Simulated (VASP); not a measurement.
# BP (P1) in VASP: a series of runs, part 2 of 2

VASP 6.6.1. The steps go on from the part before.

**3. Single point, r2SCAN**

File POSCAR:

```
BP
1.0
    0.0000000000      4.5366313447      4.5366313447
    4.5366313447      0.0000000000      4.5366313447
    4.5366313447      4.5366313447      0.0000000000
B P
8 8
Direct
    0.0072831574     -0.0027714397      0.0070124719
   -0.0069419350      0.0018859809      0.5064184910
    0.0008841362      0.5020410139     -0.0010816396
   -0.0006963317      0.5054032003      0.4930892175
    0.5088359235     -0.0046825493     -0.0022258807
    0.4841182439      0.0021652630      0.5044893063
    0.5090033385      0.4948758957     -0.0077794507
    0.4951754571      0.5006654338      0.5018061480
    0.1357511672      0.1283619840      0.1283018072
    0.1130992274      0.1313246448      0.6335360495
    0.1316538538      0.6273747598      0.1171113453
    0.1191600020      0.6265470531      0.6232029418
    0.6284619100      0.1147364554      0.1302678034
    0.6169238334      0.1278510322      0.6245876697
    0.6313168918      0.6158424143      0.1272909249
    0.6244492410      0.6281070212      0.6150980293
```

File INCAR.step1:

```
ALGO = Normal ; EDIFF = 1E-4
ENCUT = 520 ; GGA = PE
ISMEAR = -1 ; LASPH = True
LCHARG = False ; LREAL = Auto
LWAVE = True ; NBANDS = 46
NELM = 80 ; PREC = Accurate
SIGMA = 0.02
```

File INCAR.step2:

```
ALGO = Normal ; EDIFF = 1E-6
ENCUT = 520 ; ISIF = 2
ISMEAR = -1 ; ISTART = 1
LASPH = True ; LCHARG = False
LMIXTAU = True ; LREAL = Auto
LWAVE = False ; METAGGA = R2SCAN
NBANDS = 46 ; NELM = 80
PREC = Accurate ; SIGMA = 0.02
```

File KPOINTS:

```
k-points
0
Gamma
  4 4 4
```

Potentials or basis: VASP PAW PBE potentials, release 64 (B, P).

Launch:

```console
$ cat potpaw_PBE.64/B/POTCAR potpaw_PBE.64/P/POTCAR > POTCAR
$ cp INCAR.step1 INCAR
$ mpirun -np 1 vasp_std > vasp.out
$ cp INCAR.step2 INCAR
$ mpirun -np 1 vasp_std > vasp.out
```

OUTCAR:

```text
EDIFF = 1E-6
   ENCUT = 520
   ISIF = 2
   ISMEAR = -1
   ISTART = 1
   LASPH = True
   LREAL = Auto
   METAGGA = R2SCAN
   NELM = 80
   PREC = Accurate

 ion  position               nearest neighbor table
   1  0.007  0.997  0.007-  11 1.94  10 1.96  13 1.99   9 2.00
   2  0.993  0.002  0.506-  12 1.97  14 1.97  10 1.97   9 1.98
   3  0.001  0.502  0.999-  15 1.94   9 1.96  11 1.96  12 1.97
   4  0.999  0.505  0.493-  12 1.94  10 1.96  16 1.96  11 1.97
   5  0.509  0.995  0.998-  13 1.95   9 1.96  14 1.96  15 1.99
   6  0.484  0.002  0.504-  10 1.94  16 1.96  13 1.96  14 1.98
[... 8 lines left out ...]
  15  0.631  0.616  0.127-   3 1.94   8 1.96   7 1.98   5 1.99
  16  0.624  0.628  0.615-   8 1.94   6 1.96   4 1.96   7 1.98

  LATTYP: Found a face centered cubic cell.
 ALAT       =     9.0732626894

  Lattice vectors:

 A1 = (   0.0000000000,   4.5366313447,   4.5366313447)
 A2 = (   4.5366313447,   0.0000000000,   4.5366313447)
 A3 = (   4.5366313447,   4.5366313447,   0.0000000000)

Analysis of symmetry for initial positions (statically):
=====================================================================
 Subroutine PRICEL returns:
 Original cell was already a primitive cell.

 Routine SETGRP: Setting up the symmetry group for a
 face centered cubic supercell.

 Subroutine GETGRP returns: Found  1 space group operations
 (whereof  1 operations were pure point group operations)
 out of a pool of 48 trial point group operations.

The static configuration has the point symmetry C_1 .

Analysis of symmetry for dynamics (positions and initial velocities):
=====================================================================
 Subroutine PRICEL returns:
 Original cell was already a primitive cell.

 Routine SETGRP: Setting up the symmetry group for a
 face centered cubic supercell.

[... 154 lines left out ...]
  Fermi-wavevector in a.u.,A,eV,Ry     =   1.145666  2.164995 17.858333  1.312550
  Thomas-Fermi vector in A             =   2.282353
   LORBIT       =      0    0 simple, 1 ext, 2 COOP (PROOUT), +10 PAW based schemes
   METAGGA = R2SCAN    functional components
   LHFCALC =     F    Hartree Fock is set to
   AEXX    =    0.0000 exact exchange contribution
   IVDW    =     0    specifies the selected vdW correction
   LEPSILON=     F    determine dielectric tensor
   LRPA    =     F    only Hartree local field effects (RPA)
 non-spin polarized calculation
  energy-cutoff  :      520.00
  volume of cell :      186.74
 maximum number of plane-waves:      5044
   NGX = 23   NGY = 23   NGZ = 23

 number of electron      64.0000001 magnetization

 Free energy of the ion-electron system (eV)
  ---------------------------------------------------
  ext. energy  EPLUGINS =         0.00000000
  ---------------------------------------------------
  free energy    TOTEN  =      -138.28713394 eV

  energy without entropy =     -138.28713394  energy(sigma->0) =     -138.28713394

 E-fermi :   7.8879     XC(G=0): -11.5067

 val. band max:        7.4167673662   @ k =   0.0000   0.0000   0.0000
 cond. band min:       8.8365944813   @ k =   0.0000   0.0000   0.0000
 fundamental gap:      1.4198271151
 Fermi energy:         7.8879333962

 k-point     1 :       0.0000    0.0000    0.0000
  band No.  band energies     occupation
      1      -8.8705      2.00000
      2      -5.3973      2.00000
      3      -5.3906      2.00000
      4      -5.3786      2.00000
      5      -5.3299      2.00000
      6      -3.7186      2.00000
[... 1117 lines left out ...]
     43      13.1861      0.00000
     44      13.2457      0.00000

 [... further k-points ...]

 [bands above 44 left out]

------------------------ aborting loop because EDIFF is reached ----------------------------------------

  FORCE on cell =-STRESS in cart. coord.  units (eV):
  Direction    XX          YY          ZZ          XY          YZ          ZX
  --------------------------------------------------------------------------------------
  -------------------------------------------------------------------------------------
  Total       -0.5862270     -0.6563016     -0.5861041     -0.1233941      0.1084145      0.0490297
  in kB       -5.0297446     -5.6309748     -5.0286905     -1.0587038      0.9301814      0.4206676
  external PRESSURE =      -5.2298033 kB  Pullay stress =       0.0000000 kB

 VOLUME and BASIS-vectors are now :
 -----------------------------------------------------------------------------
  energy-cutoff  :      520.00
  volume of cell :      186.74
      direct lattice vectors                 reciprocal lattice vectors
     0.000000000  4.536631345  4.536631345    -0.110213937  0.110213937  0.110213937
     4.536631345  0.000000000  4.536631345     0.110213937 -0.110213937  0.110213937
     4.536631345  4.536631345  0.000000000     0.110213937  0.110213937 -0.110213937

 POSITION                                       TOTAL-FORCE (eV/Angst)
 -----------------------------------------------------------------------------------
      4.55587      0.06485      4.55710         0.417735     -0.351199      0.079589
      2.30599      6.80257      4.51369        -0.120253     -0.140122      0.272659
      6.80930      4.53574      2.28159        -0.235648      0.222982      0.161419
      4.52979      6.77044      6.82630        -0.060385     -0.107104     -0.165254
      9.04192      6.83493      6.82379         0.056011      0.103252     -0.314184
      2.29851      4.48495      2.20609        -0.203011      0.393088      0.560255
[... 8 lines left out ...]
      3.37132      3.44152      5.65790         0.157844     -0.847894     -0.004936
      5.63996      5.62337      5.68239         0.585469      0.549999     -0.260993
 -----------------------------------------------------------------------------------
    total drift:                                0.005159      0.003736      0.007256

  FREE ENERGIE OF THE ION-ELECTRON SYSTEM (eV)
  ---------------------------------------------------
  free  energy   TOTEN  =      -138.2871339383 eV

  energy  without entropy=     -138.2871339383  energy(sigma->0) =     -138.28713394
```

Wall time 11 min (1 thread of Intel Xeon 6975P-C (Granite Rapids), shared host); peak memory 0.44 GiB.

Results:

```yaml
Free_energy: -138.2871 eV
Pressure: -0.5 GPa
Largest_force: 1.078 eV/Å
Band_gap_on_the_k_mesh: 1.42 eV
```

Forces on the atoms (eV/Å):
```
B    0.418 -0.351  0.080
B   -0.120 -0.140  0.273
B   -0.236  0.223  0.161
B   -0.060 -0.107 -0.165
B    0.056  0.103 -0.314
B   -0.203  0.393  0.560
B    0.165  0.155 -0.200
B   -0.270 -0.244 -0.050
P   -0.280 -0.415 -0.955
P   -0.484 -0.044 -0.106
P   -0.061  0.433 -0.096
P    0.316  0.242  0.367
P    0.290 -0.304  0.738
P   -0.275  0.353 -0.028
P    0.158 -0.848 -0.005
P    0.585  0.550 -0.261
```

Caveat: the PAW data sets were made with another functional, which shifts forces and pressure a little. r2SCAN opens gaps a little over a GGA but as a rule still falls short of measured ones.
